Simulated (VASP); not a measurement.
# CuI (F-43m) in VASP: notebook

CuI is run at these levels: PBE; tasks: single point.

All numbers are computed with VASP 6.6.1; they aren't measurements. Logs are shortened: lines on timing, memory, paths and dates and some standing lists are left out, and cuts for length are marked.

### Step 1. The cell of the first run

Symmetry: F-43m, No. 216, cubic system. The conventional cell has a = 6.024 Å, b = 6.024 Å, c = 6.024 Å, α = 90.00°, β = 90.00°, γ = 90.00°. Cu (site symmetry -43m) has 4 I at 2.61 Å within 3.4 Å. I (site symmetry -43m) has 4 Cu at 2.61 Å within 3.4 Å.

### Step 2. Single point, PBE

File INCAR:

```
PREC     = Accurate       # precision mode
ENCUT    = 600            # plane-wave cutoff, eV
EDIFF    = 1E-6           # SCF threshold, eV
ISMEAR   = 0              # smearing method
SIGMA    = 0.2            # smearing width, eV
LREAL    = F              # projectors in reciprocal space
LASPH    = T              # aspherical terms in the spheres
NELM     = 120            # most SCF steps
ALGO     = Normal         # electronic algorithm
ISIF     = 2              # what is computed and relaxed
LWAVE    = F              # write WAVECAR
LCHARG   = F              # write CHGCAR
GGA      = PE             # functional
NBANDS   = 16             # bands
GGA_COMPAT= F
```

File KPOINTS:

```
regular mesh
0
Gamma
  6 6 6
```

File POSCAR:

```
CuI
1.0
    0.0000000000      3.0120291112      3.0120291112
    3.0120291112      0.0000000000      3.0120291112
    3.0120291112      3.0120291112      0.0000000000
Cu I
1 1
Direct
    0.0000000000      0.0000000000      0.0000000000
    0.2500000000      0.2500000000      0.2500000000
```

Potentials or basis: VASP PAW PBE potentials, release 64 (Cu, I).

The run is started by

```console
cat potpaw_PBE.64/Cu/POTCAR potpaw_PBE.64/I/POTCAR > POTCAR
mpirun -np 1 vasp_std > vasp.out
```

OUTCAR:

```text
PREC = Accurate
   ENCUT = 600
   EDIFF = 1E-6
   ISMEAR = 0
   LREAL = F
   LASPH = T
   NELM = 120
   ISIF = 2
   GGA = PE

 ion  position               nearest neighbor table
   1  0.000  0.000  0.000-   2 2.61   2 2.61   2 2.61   2 2.61
   2  0.250  0.250  0.250-   1 2.61   1 2.61   1 2.61   1 2.61

  LATTYP: Found a face centered cubic cell.
 ALAT       =     6.0240582224

  Lattice vectors:

 A1 = (   0.0000000000,   3.0120291112,   3.0120291112)
 A2 = (   3.0120291112,   0.0000000000,   3.0120291112)
 A3 = (   3.0120291112,   3.0120291112,   0.0000000000)

Analysis of symmetry for initial positions (statically):
=====================================================================
 Subroutine PRICEL returns:
 Original cell was already a primitive cell.

 Routine SETGRP: Setting up the symmetry group for a
 face centered cubic supercell.

 Subroutine GETGRP returns: Found 24 space group operations
 (whereof 24 operations were pure point group operations)
 out of a pool of 48 trial point group operations.

The static configuration has the point symmetry T_d .

Analysis of symmetry for dynamics (positions and initial velocities):
=====================================================================
 Subroutine PRICEL returns:
 Original cell was already a primitive cell.

 Routine SETGRP: Setting up the symmetry group for a
 face centered cubic supercell.

 Subroutine GETGRP returns: Found 24 space group operations
 (whereof 24 operations were pure point group operations)
 out of a pool of 48 trial point group operations.

The dynamic configuration has the point symmetry T_d .

 Subroutine INISYM returns: Found 24 space group operations
 (whereof 24 operations are pure point group operations),
 and found     1 'primitive' translations

----------------------------------------------------------------------------------------

                                     Primitive cell

  volume of cell :      54.6522

  direct lattice vectors                    reciprocal lattice vectors
     0.000000000  3.012029111  3.012029111    -0.166001052  0.166001052  0.166001052
     3.012029111  0.000000000  3.012029111     0.166001052 -0.166001052  0.166001052
     3.012029111  3.012029111  0.000000000     0.166001052  0.166001052 -0.166001052

  length of vectors
     4.259652419  4.259652419  4.259652419     0.287522256  0.287522256  0.287522256

  position of ions in fractional coordinates (direct lattice)
     0.000000000  0.000000000  0.000000000
     0.250000000  0.250000000  0.250000000

  ion indices of the primitive-cell ions
   primitive index   ion index
                 1           1
                 2           2

----------------------------------------------------------------------------------------

 KPOINTS: regular mesh

Automatic generation of k-mesh.
 Grid dimensions read from file:
 generate k-points for:    6    6    6

 Generating k-lattice:

  Cartesian coordinates                     Fractional coordinates (reciprocal lattice)
    -0.027666842  0.027666842  0.027666842     0.166666667  0.000000000  0.000000000
     0.027666842 -0.027666842  0.027666842     0.000000000  0.166666667  0.000000000
     0.027666842  0.027666842 -0.027666842     0.000000000  0.000000000  0.166666667

  Length of vectors
     0.047920376  0.047920376  0.047920376

  Shift w.r.t. Gamma in fractional coordinates (k-lattice)
     0.000000000  0.000000000  0.000000000

 Subroutine IBZKPT returns following result:
 ===========================================

 Found     16 irreducible k-points:

 Following reciprocal coordinates:
            Coordinates               Weight
  0.000000  0.000000  0.000000      1.000000
  0.166667  0.000000  0.000000      8.000000
  0.333333  0.000000  0.000000      8.000000
  0.500000  0.000000  0.000000      4.000000
  0.166667  0.166667  0.000000      6.000000
  0.333333  0.166667  0.000000     24.000000
[... 8 lines left out ...]
 -0.333333  0.333333  0.166667     24.000000
 -0.333333  0.500000  0.166667     12.000000
   k-points           NKPTS =     16   k-points in BZ     NKDIM =     16   number of bands    NBANDS=     16
   number of dos      NEDOS =    301   number of ions     NIONS =      2
   total plane-waves  NPLWV =  46656
   dimension x,y,z NGX =    36 NGY =   36 NGZ =   36
   dimension x,y,z NGXF=    72 NGYF=   72 NGZF=   72
   ions per type =               1   1
   NGX,Y,Z   is equivalent  to a cutoff of  14.05, 14.05, 14.05 a.u.
   NGXF,Y,Z  is equivalent  to a cutoff of  28.10, 28.10, 28.10 a.u.
 SYSTEM =  unknown system
   PREC   = accura    normal or accurate (medium, high low for compatibility)
   ISTART =      0    job   : 0-new  1-cont  2-samecut
   ICHARG =      2    charge: 1-file 2-atom 10-const
   ISPIN  =      1    spin polarized calculation?
   LNONCOLLINEAR =      F non collinear calculations
   LSORBIT =      F    spin-orbit coupling
   LASPH  =      T    aspherical Exc in radial PAW
   ENCUT  =  600.0 eV  44.10 Ry    6.64 a.u.   8.51  8.51  8.51*2*pi/ulx,y,z
   NELM   =    120;   NELMIN=  2; NELMDL= -5     # of ELM steps
   EDIFF  = 0.1E-05   stopping-criterion for ELM
   LREAL  =      F    real-space projection
   EDIFFG = 0.1E-04   stopping-criterion for IOM
   NSW    =      0    number of steps for IOM
   IBRION =     -1    ionic relax: 0-MD 1-quasi-New 2-CG
   NFREE  =      0    steps in history (QN), initial steepest desc. (CG)
   ISIF   =      2    stress and relaxation
   ISYM   =      2    0-nonsym 1-usesym 2-fastsym
   POTIM  = 0.5000    time-step for ionic-motion
   TEBEG  =    0.0;   TEEND  =   0.0 temperature during run
   PSTRESS=    0.0 pullay stress
   NELECT =      18.0000    total number of electrons
   NUPDOWN=      -1.0000    fix difference up-down
   EMIN   =  10.00;   EMAX   =-10.00  energy-range for DOS
   EFERMI =   0.00;   METHOD = LEGACY
   ISMEAR =     0;   SIGMA  =   0.20  broadening in eV -4-tet -1-fermi 0-gaus
   EFERMI_NEDOS =   21; number of points for ismear=-14 and -15
   IALGO  =     38    algorithm
   IMIX   =      4    mixing-type and parameters
     AMIX     =   0.40;   BMIX     =  1.00
     AMIX_MAG =   1.60;   BMIX_MAG =  1.00
  volume/ion in A,a.u.               =      27.33       184.41
  Fermi-wavevector in a.u.,A,eV,Ry     =   1.130568  2.136463 17.390734  1.278183
  Thomas-Fermi vector in A             =   2.267264
   LORBIT       =      0    0 simple, 1 ext, 2 COOP (PROOUT), +10 PAW based schemes
   GGA     = PE    functional components
   LHFCALC =     F    Hartree Fock is set to
   AEXX    =    0.0000 exact exchange contribution
   IVDW    =     0    specifies the selected vdW correction
   LEPSILON=     F    determine dielectric tensor
   LRPA    =     F    only Hartree local field effects (RPA)
 non-spin polarized calculation
 Gauss-broadening in eV      SIGMA  =   0.20
  energy-cutoff  :      600.00
  volume of cell :       54.65
 maximum number of plane-waves:      1853
 NGX is ok and might be reduce to    36

 number of electron      17.9999999 magnetization

 Free energy of the ion-electron system (eV)
  ---------------------------------------------------
  ext. energy  EPLUGINS =         0.00000000
  ---------------------------------------------------
  free energy    TOTEN  =        -5.55436757 eV

  energy without entropy =       -5.55436733  energy(sigma->0) =       -5.55436745

 E-fermi :   5.2574     XC(G=0):  -9.0262

 val. band max:        4.6425067637   @ k =   0.0000   0.0000   0.0000
 cond. band min:       5.8372916443   @ k =   0.0000   0.0000   0.0000
 fundamental gap:      1.1947848806
 Fermi energy:         5.2574423737

 k-point     1 :       0.0000    0.0000    0.0000
  band No.  band energies     occupation
      1      -9.4699      2.00000
      2       0.9161      2.00000
      3       0.9161      2.00000
      4       0.9161      2.00000
      5       2.7110      2.00000
      6       2.7110      2.00000
[... 8 lines left out ...]
     15      14.2539      0.00000
     16      14.2539      0.00000

 k-point     2 :       0.1667    0.0000    0.0000
  band No.  band energies     occupation
      1      -9.3389      2.00000
      2       0.4104      2.00000
      3       0.9267      2.00000
      4       0.9267      2.00000
      5       2.7017      2.00000
      6       2.7017      2.00000
[... 8 lines left out ...]
     15      13.3958      0.00000
     16      13.8062      0.00000

 k-point     3 :       0.3333    0.0000    0.0000
  band No.  band energies     occupation
      1      -9.0504      2.00000
      2      -0.5782      2.00000
      3       0.9406      2.00000
      4       0.9406      2.00000
      5       2.7127      2.00000
      6       2.7127      2.00000
[... 8 lines left out ...]
     15      13.8901      0.00000
     16      13.8901      0.00000

 k-point     4 :       0.5000    0.0000    0.0000
  band No.  band energies     occupation
      1      -8.8896      2.00000
      2      -1.0584      2.00000
      3       0.9434      2.00000
      4       0.9434      2.00000
      5       2.7397      2.00000
      6       2.7397      2.00000
[... 8 lines left out ...]
     15      15.5679      0.00000
     16      15.5679      0.00000

 k-point     5 :       0.1667    0.1667    0.0000
  band No.  band energies     occupation
      1      -9.2951      2.00000
      2       0.3599      2.00000
      3       0.8896      2.00000
      4       0.8896      2.00000
      5       2.6561      2.00000
      6       2.7333      2.00000
[... 8 lines left out ...]
     15      14.5289      0.00000
     16      14.7368      0.00000

 k-point     6 :       0.3333    0.1667    0.0000
  band No.  band energies     occupation
      1      -9.0566      2.00000
      2      -0.3254      2.00000
      3       0.8093      2.00000
      4       0.8843      2.00000
      5       2.6395      2.00000
      6       2.7501      2.00000
[... 8 lines left out ...]
     15      14.8029      0.00000
     16      15.1856      0.00000

 k-point     7 :       0.5000    0.1667    0.0000
  band No.  band energies     occupation
      1      -8.8439      2.00000
      2      -0.8589      2.00000
      3       0.6108      2.00000
      4       0.9135      2.00000
      5       2.6739      2.00000
      6       2.7455      2.00000
[... 8 lines left out ...]
     15      15.3948      0.00000
     16      15.6142      0.00000

 k-point     8 :      -0.3333    0.1667    0.0000
  band No.  band energies     occupation
      1      -8.8979      2.00000
      2      -0.7023      2.00000
      3       0.5447      2.00000
      4       0.9560      2.00000
      5       2.6865      2.00000
      6       2.7154      2.00000
[... 8 lines left out ...]
     15      14.5335      0.00000
     16      15.7922      0.00000

 k-point     9 :      -0.1667    0.1667    0.0000
  band No.  band energies     occupation
      1      -9.1532      2.00000
      2      -0.0768      2.00000
      3       0.7417      2.00000
      4       0.9637      2.00000
      5       2.6656      2.00000
      6       2.7302      2.00000
[... 8 lines left out ...]
     15      14.1421      0.00000
     16      15.2913      0.00000

 k-point    10 :       0.3333    0.3333    0.0000
  band No.  band energies     occupation
      1      -8.9088      2.00000
      2      -0.6024      2.00000
      3       0.8401      2.00000
      4       0.8401      2.00000
      5       2.5847      2.00000
      6       2.7780      2.00000
[... 8 lines left out ...]
     15      15.2987      0.00000
     16      17.9145      0.00000

 k-point    11 :       0.5000    0.3333    0.0000
  band No.  band energies     occupation
      1      -8.7455      2.00000
      2      -0.8239      2.00000
      3       0.5074      2.00000
      4       0.8503      2.00000
      5       2.6221      2.00000
      6       2.7697      2.00000
[... 8 lines left out ...]
     15      15.8570      0.00000
     16      16.9669      0.00000

 k-point    12 :      -0.3333    0.3333    0.0000
  band No.  band energies     occupation
      1      -8.7410      2.00000
      2      -0.5841      2.00000
      3      -0.0125      2.00000
      4       0.9098      2.00000
      5       2.5886      2.00000
      6       2.7094      2.00000
[... 8 lines left out ...]
     15      13.9830      0.00000
     16      17.9969      0.00000

 k-point    13 :       0.5000    0.5000    0.0000
  band No.  band energies     occupation
      1      -8.6924      2.00000
      2      -1.0405      2.00000
      3       0.8171      2.00000
      4       0.8171      2.00000
      5       2.6826      2.00000
      6       2.7721      2.00000
[... 8 lines left out ...]
     15      15.9616      0.00000
     16      16.7369      0.00000

 k-point    14 :       0.5000    0.3333    0.1667
  band No.  band energies     occupation
      1      -8.8510      2.00000
      2      -0.5956      2.00000
      3       0.4320      2.00000
      4       0.8773      2.00000
      5       2.6474      2.00000
      6       2.7286      2.00000
[... 8 lines left out ...]
     15      15.6604      0.00000
     16      16.7645      0.00000

 k-point    15 :      -0.3333    0.3333    0.1667
  band No.  band energies     occupation
      1      -8.7410      2.00000
      2      -0.6472      2.00000
      3       0.1303      2.00000
      4       0.8380      2.00000
      5       2.6158      2.00000
      6       2.7122      2.00000
[... 8 lines left out ...]
     15      15.8413      0.00000
     16      16.5001      0.00000

 k-point    16 :      -0.3333    0.5000    0.1667
  band No.  band energies     occupation
      1      -8.6894      2.00000
      2      -0.7470      2.00000
      3       0.2751      2.00000
      4       0.7465      2.00000
      5       2.6643      2.00000
      6       2.6644      2.00000
[... 8 lines left out ...]
     15      16.2352      0.00000
     16      16.7738      0.00000

------------------------ aborting loop because EDIFF is reached ----------------------------------------

  FORCE on cell =-STRESS in cart. coord.  units (eV):
  Direction    XX          YY          ZZ          XY          YZ          ZX
  --------------------------------------------------------------------------------------
  -------------------------------------------------------------------------------------
  Total        0.3955557      0.3955557      0.3955557     -0.0000000      0.0000000      0.0000000
  in kB       11.5960671     11.5960671     11.5960671     -0.0000000      0.0000000      0.0000000
  external PRESSURE =      11.5960671 kB  Pullay stress =       0.0000000 kB

 VOLUME and BASIS-vectors are now :
 -----------------------------------------------------------------------------
  energy-cutoff  :      600.00
  volume of cell :       54.65
      direct lattice vectors                 reciprocal lattice vectors
     0.000000000  3.012029111  3.012029111    -0.166001052  0.166001052  0.166001052
     3.012029111  0.000000000  3.012029111     0.166001052 -0.166001052  0.166001052
     3.012029111  3.012029111  0.000000000     0.166001052  0.166001052 -0.166001052

 POSITION                                       TOTAL-FORCE (eV/Angst)
 -----------------------------------------------------------------------------------
      0.00000      0.00000      0.00000        -0.000000     -0.000000     -0.000000
      1.50601      1.50601      1.50601         0.000000      0.000000      0.000000
 -----------------------------------------------------------------------------------
    total drift:                               -0.000000     -0.000000     -0.000000

  FREE ENERGIE OF THE ION-ELECTRON SYSTEM (eV)
  ---------------------------------------------------
  free  energy   TOTEN  =        -5.5543675659 eV

  energy  without entropy=       -5.5543673258  energy(sigma->0) =       -5.55436745
```

Run time: 20 s. Hardware: 1 thread of Intel Xeon 8481C, shared host; peak memory 0.2 GiB.

What came out:

| Quantity | Value |
| --- | --- |
| Free energy | -5.5544 eV |
| Pressure | 1.2 GPa |
| Band gap on the k mesh | 1.19 eV |

Caveat: spin-orbit coupling is left out, which moves the levels of the heavy elements.

### Step 3. Single point, PBE

Changes to INCAR since step 2:

```diff
@@ -3,4 +3,4 @@
 EDIFF    = 1E-6           # SCF threshold, eV
-ISMEAR   = 0              # smearing method
-SIGMA    = 0.2            # smearing width, eV
+ISMEAR   = -1             # smearing method
+SIGMA    = 0.5            # smearing width, eV
 LREAL    = F              # projectors in reciprocal space
```

File KPOINTS:

```
Automatic mesh
0
Gamma
  6 6 6
```

POSCAR is that of step 2.

Potentials or basis: VASP PAW PBE potentials, release 64 (Cu, I).

The run is started by

```console
cat potpaw_PBE.64/Cu/POTCAR potpaw_PBE.64/I/POTCAR > POTCAR
mpirun -np 1 vasp_std > vasp.out
```

OUTCAR:

```text
PREC = Accurate
   ENCUT = 600
   EDIFF = 1E-6
   ISMEAR = -1
   LREAL = F
   LASPH = T
   NELM = 120
   ISIF = 2
   GGA = PE

 ion  position               nearest neighbor table
   1  0.000  0.000  0.000-   2 2.61   2 2.61   2 2.61   2 2.61
   2  0.250  0.250  0.250-   1 2.61   1 2.61   1 2.61   1 2.61

  LATTYP: Found a face centered cubic cell.
 ALAT       =     6.0240582224

  Lattice vectors:

[... 477 lines left out ...]
     15      16.2182      0.00000
     16      16.7570      0.00000

------------------------ aborting loop because EDIFF is reached ----------------------------------------

  FORCE on cell =-STRESS in cart. coord.  units (eV):
  Direction    XX          YY          ZZ          XY          YZ          ZX
  --------------------------------------------------------------------------------------
  -------------------------------------------------------------------------------------
  Total        0.7227667      0.7227667      0.7227667      0.0000000      0.0000000      0.0000000
  in kB       21.1885508     21.1885508     21.1885508      0.0000000      0.0000000      0.0000000
  external PRESSURE =      21.1885508 kB  Pullay stress =       0.0000000 kB

 VOLUME and BASIS-vectors are now :
 -----------------------------------------------------------------------------
  energy-cutoff  :      600.00
  volume of cell :       54.65
      direct lattice vectors                 reciprocal lattice vectors
     0.000000000  3.012029111  3.012029111    -0.166001052  0.166001052  0.166001052
     3.012029111  0.000000000  3.012029111     0.166001052 -0.166001052  0.166001052
     3.012029111  3.012029111  0.000000000     0.166001052  0.166001052 -0.166001052

 POSITION                                       TOTAL-FORCE (eV/Angst)
 -----------------------------------------------------------------------------------
      0.00000      0.00000      0.00000        -0.000000     -0.000000      0.000000
      1.50601      1.50601      1.50601         0.000000      0.000000     -0.000000
 -----------------------------------------------------------------------------------
    total drift:                               -0.000000     -0.000000     -0.000000

  FREE ENERGIE OF THE ION-ELECTRON SYSTEM (eV)
  ---------------------------------------------------
  free  energy   TOTEN  =        -5.6233982000 eV

  energy  without entropy=       -5.3179902508  energy(sigma->0) =       -5.47069423
```

stdout:

```text
POSCAR found type information on POSCAR CuI
 POSCAR found :  2 types and       2 ions
 scaLAPACK will be used
 LDA part: xc-table for (Slater+PW92), standard interpolation
 POSCAR, INCAR and KPOINTS ok, starting setup
 FFT: planning ... GRIDC
 FFT: planning ... GRID_SOFT
 FFT: planning ... GRID
 WAVECAR not read
 entering main loop
```

It took 17 s on 1 thread of Intel Xeon 8481C, shared host; peak memory 0.21 GiB.

What came out:

| Property | Result |
| --- | --- |
| Free energy | -5.6234 eV |
| Pressure | 2.1 GPa |
| Band gap on the k mesh | 1.26 eV |

Caveat: so wide a smearing shifts energies and pressures; spin-orbit coupling is left out, which moves the levels of the heavy elements.

(Part 1 of 2 ends here.)
